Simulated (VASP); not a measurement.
Input of a VASP 6.6.1 run:

Contents of INCAR:

```
PREC = Accurate
ENCUT = 600
EDIFF = 1E-6
ISMEAR = 0
SIGMA = 0.2
LREAL = F
LASPH = T
NELM = 120
ALGO = Normal
ISIF = 2
LWAVE = F
LCHARG = T
GGA = PE
LELF = T
LVHAR = T
NBANDS = 20
GGA_COMPAT = F
```

The input KPOINTS:

```
Automatic mesh
0
Gamma
  4 4 2
```

Contents of POSCAR:

```
Mg5Se2
1.0
    5.1761423873      0.0000000000      0.0000000000
   -2.5880711937      4.4826708010      0.0000000000
    0.0000000000      0.0000000000      8.2039368572
Mg Se
5 2
Direct
    0.3333333333      0.6666666667      0.8174039908
    0.6666666667      0.3333333333      0.8174039908
    0.6666666667      0.3333333333      0.1825960092
    0.3333333333      0.6666666667      0.1825960092
    0.0000000000      0.0000000000      0.0000000000
    0.3333333333      0.6666666667      0.5000000000
    0.6666666667      0.3333333333      0.5000000000
```

Potentials or basis: VASP PAW PBE potentials, release 64 (Mg, Se).

Launch:

```console
$ cat potpaw_PBE.64/Mg/POTCAR potpaw_PBE.64/Se/POTCAR > POTCAR
$ mpirun -np 1 vasp_std > vasp.out
```

(1) Estimate the largest force.

(2) Predict the band gap on the k mesh.

## Answers

(1) 0.014 eV/Å.

(2) zero (bands 11 and 12 overlap by 1.07 eV).

Caveat: the k points lie up to 0.38 Å⁻¹ apart, too coarse for converged energies and pressures of a metal.

Run time: the PBE single point behind this (7 atoms in its input) needed 48 s of wall time on one MPI rank of Intel Xeon 8481C. The host was shared with other jobs.
